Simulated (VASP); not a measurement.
# MnS (P6_3mc) in VASP: further runs

The runs below take MnS through relaxation of shape and atoms at fixed volume, relaxation of cell and atoms, with PBE.

All numbers are computed with VASP 6.6.1; they aren't measurements. Logs are shortened: lines on timing, memory, paths and dates and some standing lists are left out, and cuts for length are marked.

## (1) The cell of the first run

The structure is hexagonal, space group P6_3mc (No. 186). Conventional cell: a = 3.398 Å, b = 3.398 Å, c = 5.956 Å, α = 90.00°, β = 90.00°, γ = 120.00°. Within 2.8 Å of Mn (site symmetry 3m) lie 4 S at 2.13 to 2.16 Å. Within 2.8 Å of S (site symmetry 3m) lie 4 Mn at 2.13 to 2.16 Å.

## (2) Relaxation of shape and atoms at fixed volume, PBE (14.89 Å³/atom)

INCAR reads:

```
PREC = Accurate ; ENCUT = 600
EDIFF = 1E-6 ; ISMEAR = 0
SIGMA = 0.05 ; LREAL = F
LASPH = T ; NELM = 60
ALGO = Normal ; ISIF = 4
LWAVE = F ; LCHARG = F
GGA = PE ; IBRION = 2
NSW = 60 ; EDIFFG = -0.01
```

KPOINTS reads:

```
Automatic mesh
0
Gamma
  12 12 6
```

POSCAR reads:

```
MnS
1.0
    3.3979174678      0.0000000000      0.0000000000
   -1.6989587339      2.9426828471      0.0000000000
    0.0000000000      0.0000000000      5.9558477043
Mn S
2 2
Direct
    0.3333333333      0.6666666667      0.0111561790
    0.6666666667      0.3333333333      0.5111561790
    0.3333333333      0.6666666667      0.3738438210
    0.6666666667      0.3333333333      0.8738438210
```

Potentials or basis: VASP PAW PBE potentials, release 64 (Mn_pv, S).

Command:

```console
cat potpaw_PBE.64/Mn_pv/POTCAR potpaw_PBE.64/S/POTCAR > POTCAR
mpirun -np 1 vasp_std > vasp.out
```

OUTCAR:

```text
PREC = Accurate
   ENCUT = 600
   EDIFF = 1E-6
   ISMEAR = 0
   LREAL = F
   LASPH = T
   NELM = 60
   ISIF = 4
   GGA = PE
   IBRION = 2
   NSW = 60
   EDIFFG = -0.01

 ion  position               nearest neighbor table
   1  0.333  0.667  0.011-   4 2.13   4 2.13   4 2.13   3 2.16
   2  0.667  0.333  0.511-   3 2.13   3 2.13   3 2.13   4 2.16
   3  0.333  0.667  0.374-   2 2.13   2 2.13   2 2.13   1 2.16
   4  0.667  0.333  0.874-   1 2.13   1 2.13   1 2.13   2 2.16

  LATTYP: Found a hexagonal cell.
 ALAT       =     3.3979174678
 C/A-ratio  =     1.7527935157

  Lattice vectors:

 A1 = (   3.3979174678,   0.0000000000,   0.0000000000)
 A2 = (  -1.6989587339,   2.9426828471,   0.0000000000)
 A3 = (   0.0000000000,   0.0000000000,   5.9558477043)

Analysis of symmetry for initial positions (statically):
=====================================================================
 Subroutine PRICEL returns:
 Original cell was already a primitive cell.

 Routine SETGRP: Setting up the symmetry group for a
 hexagonal supercell.

 Subroutine GETGRP returns: Found 12 space group operations
 (whereof  6 operations were pure point group operations)
 out of a pool of 24 trial point group operations.

The static configuration has the point symmetry C_3v.
 The point group associated with its full space group is C_6v.

Analysis of symmetry for dynamics (positions and initial velocities):
=====================================================================
 Subroutine PRICEL returns:
 Original cell was already a primitive cell.

 Routine SETGRP: Setting up the symmetry group for a
 hexagonal supercell.

 Subroutine GETGRP returns: Found 12 space group operations
 (whereof  6 operations were pure point group operations)
 out of a pool of 24 trial point group operations.

The dynamic configuration has the point symmetry C_3v.
 The point group associated with its full space group is C_6v.

 Subroutine INISYM returns: Found 12 space group operations
 (whereof  6 operations are pure point group operations),
 and found     1 'primitive' translations

----------------------------------------------------------------------------------------

                                     Primitive cell

  volume of cell :      59.5525

  direct lattice vectors                    reciprocal lattice vectors
     3.397917468  0.000000000  0.000000000     0.294297907  0.169912976  0.000000000
    -1.698958734  2.942682847  0.000000000     0.000000000  0.339825952  0.000000000
     0.000000000  0.000000000  5.955847704     0.000000000  0.000000000  0.167902211

  length of vectors
     3.397917468  3.397917468  5.955847704     0.339825952  0.339825952  0.167902211

  position of ions in fractional coordinates (direct lattice)
     0.333333333  0.666666667  0.011156179
     0.666666667  0.333333333  0.511156179
     0.333333333  0.666666667  0.373843821
     0.666666667  0.333333333  0.873843821

  ion indices of the primitive-cell ions
   primitive index   ion index
                 1           1
                 2           2
                 3           3
                 4           4

----------------------------------------------------------------------------------------

 KPOINTS: Automatic mesh

Automatic generation of k-mesh.
 Grid dimensions read from file:
 generate k-points for:   12   12    6

 Generating k-lattice:

  Cartesian coordinates                     Fractional coordinates (reciprocal lattice)
     0.024524826  0.014159415  0.000000000     0.083333333  0.000000000  0.000000000
     0.000000000  0.028318829  0.000000000     0.000000000  0.083333333  0.000000000
     0.000000000  0.000000000  0.027983702     0.000000000  0.000000000  0.166666667

  Length of vectors
     0.028318829  0.028318829  0.027983702

  Shift w.r.t. Gamma in fractional coordinates (k-lattice)
     0.000000000  0.000000000  0.000000000

 Subroutine IBZKPT returns following result:
 ===========================================

 Found     76 irreducible k-points:

 Following reciprocal coordinates:
            Coordinates               Weight
  0.000000  0.000000  0.000000      1.000000
  0.083333  0.000000  0.000000      6.000000
  0.166667  0.000000  0.000000      6.000000
  0.250000  0.000000  0.000000      6.000000
  0.333333  0.000000  0.000000      6.000000
  0.416667  0.000000  0.000000      6.000000
[... 16 lines left out ...]
  0.250000  0.000000  0.166667     12.000000
  0.333333  0.000000  0.166667     12.000000
 [... further k-points ...]
   k-points           NKPTS =     76   k-points in BZ     NKDIM =     76   number of bands    NBANDS=     23
   number of dos      NEDOS =    301   number of ions     NIONS =      4
   total plane-waves  NPLWV =  37632
   dimension x,y,z NGX =    28 NGY =   28 NGZ =   48
   dimension x,y,z NGXF=    56 NGYF=   56 NGZF=   96
   ions per type =               2   2
   NGX,Y,Z   is equivalent  to a cutoff of  13.70, 13.70, 13.40 a.u.
   NGXF,Y,Z  is equivalent  to a cutoff of  27.40, 27.40, 26.80 a.u.
 SYSTEM =  unknown system
   PREC   = accura    normal or accurate (medium, high low for compatibility)
   ISTART =      0    job   : 0-new  1-cont  2-samecut
   ICHARG =      2    charge: 1-file 2-atom 10-const
   ISPIN  =      1    spin polarized calculation?
   LNONCOLLINEAR =      F non collinear calculations
   LSORBIT =      F    spin-orbit coupling
   LASPH  =      T    aspherical Exc in radial PAW
   ENCUT  =  600.0 eV  44.10 Ry    6.64 a.u.   6.79  6.79 11.90*2*pi/ulx,y,z
   NELM   =     60;   NELMIN=  2; NELMDL= -5     # of ELM steps
   EDIFF  = 0.1E-05   stopping-criterion for ELM
   LREAL  =      F    real-space projection
   EDIFFG = -.1E-01   stopping-criterion for IOM
   NSW    =     60    number of steps for IOM
   IBRION =      2    ionic relax: 0-MD 1-quasi-New 2-CG
   NFREE  =      1    steps in history (QN), initial steepest desc. (CG)
   ISIF   =      4    stress and relaxation
   ISYM   =      2    0-nonsym 1-usesym 2-fastsym
   POTIM  = 0.5000    time-step for ionic-motion
   TEBEG  =    0.0;   TEEND  =   0.0 temperature during run
   PSTRESS=    0.0 pullay stress
   NELECT =      38.0000    total number of electrons
   NUPDOWN=      -1.0000    fix difference up-down
   EMIN   =  10.00;   EMAX   =-10.00  energy-range for DOS
   EFERMI =   0.00;   METHOD = LEGACY
   ISMEAR =     0;   SIGMA  =   0.05  broadening in eV -4-tet -1-fermi 0-gaus
   EFERMI_NEDOS =   21; number of points for ismear=-14 and -15
   IALGO  =     38    algorithm
   IMIX   =      4    mixing-type and parameters
     AMIX     =   0.40;   BMIX     =  1.00
     AMIX_MAG =   1.60;   BMIX_MAG =  1.00
  volume/ion in A,a.u.               =      14.89       100.47
  Fermi-wavevector in a.u.,A,eV,Ry     =   1.409406  2.663391 27.026951  1.986425
  Thomas-Fermi vector in A             =   2.531465
   LORBIT       =      0    0 simple, 1 ext, 2 COOP (PROOUT), +10 PAW based schemes
   GGA     = PE    functional components
   LHFCALC =     F    Hartree Fock is set to
   AEXX    =    0.0000 exact exchange contribution
   IVDW    =     0    specifies the selected vdW correction
   LEPSILON=     F    determine dielectric tensor
   LRPA    =     F    only Hartree local field effects (RPA)
 conjugate gradient relaxation of ions
 non-spin polarized calculation
 Gauss-broadening in eV      SIGMA  =   0.05
  energy-cutoff  :      600.00
  volume of cell :       59.55
 maximum number of plane-waves:      2008
 NGX is ok and might be reduce to    28
   NGX = 13   NGY = 13   NGZ = 23

--------------------------------------- Ionic step        1  -------------------------------------------

 number of electron      38.0000002 magnetization

 Free energy of the ion-electron system (eV)
  ---------------------------------------------------
  ext. energy  EPLUGINS =         0.00000000
  ---------------------------------------------------
  free energy    TOTEN  =       -27.00441266 eV

  energy without entropy =      -26.99740901  energy(sigma->0) =      -27.00091083

------------------------ aborting loop because EDIFF is reached ----------------------------------------

  FORCE on cell =-STRESS in cart. coord.  units (eV):
  Direction    XX          YY          ZZ          XY          YZ          ZX
  --------------------------------------------------------------------------------------
  -------------------------------------------------------------------------------------
  Total        2.1275526      2.1275526      2.2574386      0.0000000      0.0000000      0.0000000
  in kB       57.2388657     57.2388657     60.7332697      0.0000000      0.0000000      0.0000000
  external PRESSURE =      58.4036671 kB  Pullay stress =       0.0000000 kB
[... 251 lines left out ...]
  energy  without entropy=      -26.9975846806  energy(sigma->0) =      -27.00158470

--------------------------------------- Ionic step        8  -------------------------------------------

 number of electron      38.0000000 magnetization

 Free energy of the ion-electron system (eV)
  ---------------------------------------------------
  ext. energy  EPLUGINS =         0.00000000
  ---------------------------------------------------
  free energy    TOTEN  =       -27.00553074 eV

  energy without entropy =      -26.99766350  energy(sigma->0) =      -27.00159712

 E-fermi :   7.6064     XC(G=0): -11.3302

 val. band max:        7.5991570918   @ k =   0.4167   0.1667   0.0000
 cond. band min:       7.6076983350   @ k =   0.3333   0.2500   0.5000
 fundamental gap:      0.0085412432
 Fermi energy:         7.6063569739

 k-point     1 :       0.0000    0.0000    0.0000
  band No.  band energies     occupation
      1     -40.2090      2.00000
      2     -40.1873      2.00000
      3     -40.0278      2.00000
      4     -40.0278      2.00000
      5     -40.0251      2.00000
      6     -40.0251      2.00000
[... 613 lines left out ...]
     22       8.9871      0.00000
     23       9.6094      0.00000

 [... further k-points ...]
[... 5 lines left out ...]
  --------------------------------------------------------------------------------------
  -------------------------------------------------------------------------------------
  Total        2.0798569      2.0798569      2.1251605      0.0000000     -0.0000000      0.0000000
  in kB       55.9556787     55.9556787     57.1745097      0.0000000     -0.0000000      0.0000000
  external PRESSURE =      56.3619557 kB  Pullay stress =       0.0000000 kB
[... 19 lines left out ...]
  FREE ENERGIE OF THE ION-ELECTRON SYSTEM (eV)
  ---------------------------------------------------
  free  energy   TOTEN  =       -27.0055307376 eV

  energy  without entropy=      -26.9976635018  energy(sigma->0) =      -27.00159712

 reached required accuracy - stopping structural energy minimisation
```

Run time: 4.6 min. Hardware: 1 thread of AMD EPYC 9R45 (Zen 5), shared host; peak memory 0.22 GiB.

What came out:

```
Free energy                  : -27.0055 eV
Energy gained by relaxing    : 0.3 meV/atom
Ionic steps                  : 8
Pressure after relaxing      : 5.6 GPa
Largest force after relaxing : 0.006 eV/Å
Band gap on the k mesh       : zero (bands 19 and 20 overlap by 1.12 eV)
```

Forces in eV/Å, atoms in the order of the input:
```
Mn   0.000  0.000  0.006
Mn   0.000  0.000  0.006
S    0.000  0.000 -0.006
S    0.000  0.000 -0.006
```

The path:
```
step  energy change (eV)  largest force (eV/Å)  pressure (GPa)  volume (Å³)
   1              0.0000                0.0365            5.84        59.55
   2             -0.0003                0.0024            5.83        59.55
   3             -0.0005                0.0399            5.76        59.55
   4             -0.0006                0.0329            5.68        59.55
   5             -0.0009                0.0131            5.81        59.55
   6             -0.0012                0.0268            5.58        59.55
   7             -0.0012                0.0250            5.55        59.55
   8             -0.0011                0.0059            5.64        59.55
```

Final structure:
```
CELL_PARAMETERS angstrom
3.38559 0.00000 0.00000
-1.69279 2.93201 0.00000
0.00000 0.00000 5.99931
ATOMIC_POSITIONS crystal
Mn 0.33333 0.66667 0.01223
Mn 0.66667 0.33333 0.51223
S 0.33333 0.66667 0.37277
S 0.66667 0.33333 0.87277
```

Levels at points of the mesh, in eV from the Fermi level:
| k point | band 16 | band 17 | band 18 | band 19 | band 20 | band 21 | band 22 | band 23 |
| --- | --- | --- | --- | --- | --- | --- | --- | --- |
| (0.00, 0.00, 0.00) | -1.03 | -0.57 | -0.49 | -0.49 | 2.14 | 2.14 | 3.34 | 3.83 |
| (0.50, 0.00, 0.00) | -1.33 | -0.22 | -0.15 | -0.15 | -0.03 | 0.36 | 0.42 | 1.59 |
| (0.00, 0.00, 0.50) | -0.71 | -0.71 | -0.71 | 0.94 | 0.94 | 2.84 | 2.84 | 2.84 |
| (0.50, 0.00, 0.50) | -0.93 | -0.23 | -0.23 | -0.18 | -0.18 | 0.82 | 0.82 | 1.37 |

Caveat: the run has no spin polarisation; semilocal functionals often make such compounds metallic where correlation or magnetic order opens a gap, which also shifts bond lengths.

## (3) Relaxation of shape and atoms at fixed volume, PBE (15.20 Å³/atom)

This run uses another cell than the first one, of 15.20 Å³/atom.

INCAR reads:

```
ALGO = Normal
EDIFF = 1E-6
EDIFFG = -0.01
ENCUT = 600
GGA = PE
IBRION = 2
ISIF = 4
ISMEAR = 0
LASPH = True
LCHARG = False
LREAL = False
LWAVE = False
NELM = 60
NSW = 60
PREC = Accurate
SIGMA = 0.05
```

KPOINTS reads:

```
k-points
0
Gamma
  12 12 6
```

POSCAR reads:

```
MnS
1.0
    3.4284203381      0.0000000000      0.0000000000
   -1.7142101690      2.9690991077      0.0000000000
    0.0000000000      0.0000000000      5.9722221406
Mn S
2 2
Direct
    0.3333333333      0.6666666667      0.0104739061
    0.6666666667      0.3333333333      0.5104739061
    0.3333333333      0.6666666667      0.3745260939
    0.6666666667      0.3333333333      0.8745260939
```

Potentials or basis: VASP PAW PBE potentials, release 64 (Mn_pv, S).

Command:

```console
cat potpaw_PBE.64/Mn_pv/POTCAR potpaw_PBE.64/S/POTCAR > POTCAR
mpirun -np 1 vasp_std > vasp.out
```

OUTCAR:

```text
EDIFF = 1E-6
   EDIFFG = -0.01
   ENCUT = 600
   GGA = PE
   IBRION = 2
   ISIF = 4
   ISMEAR = 0
   LASPH = True
   LREAL = False
   NELM = 60
   NSW = 60
   PREC = Accurate

 ion  position               nearest neighbor table
   1  0.333  0.667  0.010-   4 2.14   4 2.14   4 2.14   3 2.17
   2  0.667  0.333  0.510-   3 2.14   3 2.14   3 2.14   4 2.17
   3  0.333  0.667  0.375-   2 2.14   2 2.14   2 2.14   1 2.17
   4  0.667  0.333  0.875-   1 2.14   1 2.14   1 2.14   2 2.17

  LATTYP: Found a hexagonal cell.
 ALAT       =     3.4284203381
 C/A-ratio  =     1.7419748898

  Lattice vectors:

 A1 = (   3.4284203381,   0.0000000000,   0.0000000000)
 A2 = (  -1.7142101690,   2.9690991077,   0.0000000000)
[... 335 lines left out ...]

 number of electron      38.0000010 magnetization

 Free energy of the ion-electron system (eV)
  ---------------------------------------------------
  ext. energy  EPLUGINS =         0.00000000
  ---------------------------------------------------
  free energy    TOTEN  =       -27.03801925 eV

  energy without entropy =      -27.03086438  energy(sigma->0) =      -27.03444181

 E-fermi :   7.3770     XC(G=0): -11.2209

 val. band max:        7.3769344110   @ k =   0.3333   0.2500   0.5000
 cond. band min:       7.3773278556   @ k =   0.3333   0.1667   0.3333
 fundamental gap:      0.0003934446
 Fermi energy:         7.3769882939

 k-point     1 :       0.0000    0.0000    0.0000
  band No.  band energies     occupation
      1     -40.4304      2.00000
      2     -40.4100      2.00000
      3     -40.2607      2.00000
      4     -40.2607      2.00000
      5     -40.2581      2.00000
      6     -40.2581      2.00000
[... 613 lines left out ...]
     22       8.6819      0.00000
     23       9.3519      0.00000

 [... further k-points ...]
[... 5 lines left out ...]
  --------------------------------------------------------------------------------------
  -------------------------------------------------------------------------------------
  Total        1.0340885      1.0340885      1.0883885      0.0000000      0.0000000      0.0000000
  in kB       27.2529531     27.2529531     28.6840067      0.0000000      0.0000000      0.0000000
  external PRESSURE =      27.7299710 kB  Pullay stress =       0.0000000 kB
[... 19 lines left out ...]
  FREE ENERGIE OF THE ION-ELECTRON SYSTEM (eV)
  ---------------------------------------------------
  free  energy   TOTEN  =       -27.0380192475 eV

  energy  without entropy=      -27.0308643788  energy(sigma->0) =      -27.03444181

 reached required accuracy - stopping structural energy minimisation
```

Run time: 3 min. Hardware: 1 thread of AMD EPYC 9R45 (Zen 5), shared host; peak memory 0.23 GiB.

What came out:

```yaml
Free_energy: -27.0380 eV
Energy_gained_by_relaxing: 0.1 meV/atom
Ionic_steps: 5
Pressure_after_relaxing: 2.8 GPa
Largest_force_after_relaxing: 0.010 eV/Å
Band_gap_on_the_k_mesh: zero (bands 19 and 20 overlap by 1.17 eV)
```

Forces on the atoms (eV/Å):
```
Mn   0.000  0.000 -0.010
Mn   0.000  0.000 -0.010
S    0.000  0.000  0.010
S    0.000  0.000  0.010
```

Stress tensor (GPa, compression positive):
```
2.73 0.00 0.00
0.00 2.73 0.00
0.00 0.00 2.87
```

Step by step:
| step | energy change (eV) | largest force (eV/Å) | pressure (GPa) | volume (Å³) |
| --- | --- | --- | --- | --- |
| 1 | 0.0000 | 0.0356 | 2.86 | 60.79 |
| 2 | -0.0002 | 0.0022 | 2.83 | 60.79 |
| 3 | -0.0002 | 0.0253 | 2.78 | 60.79 |
| 4 | -0.0004 | 0.0214 | 2.81 | 60.79 |
| 5 | -0.0005 | 0.0100 | 2.77 | 60.79 |

Final structure:
```
Mn S
1.0
     3.42125    0.00000    0.00000
    -1.71063    2.96289    0.00000
     0.00000    0.00000    5.99727
Mn S
2 2
Cartesian
  0.0000 1.9753 0.0671
  1.7106 0.9876 3.0657
  0.0000 1.9753 2.2419
  1.7106 0.9876 5.2405
```

Caveat: the run has no spin polarisation; semilocal functionals often make such compounds metallic where correlation or magnetic order opens a gap, which also shifts bond lengths. With open d or f shells a metallic result of PBE can be an artefact of self-interaction; +U or a hybrid may open a gap.

[end of part 1 of 2]
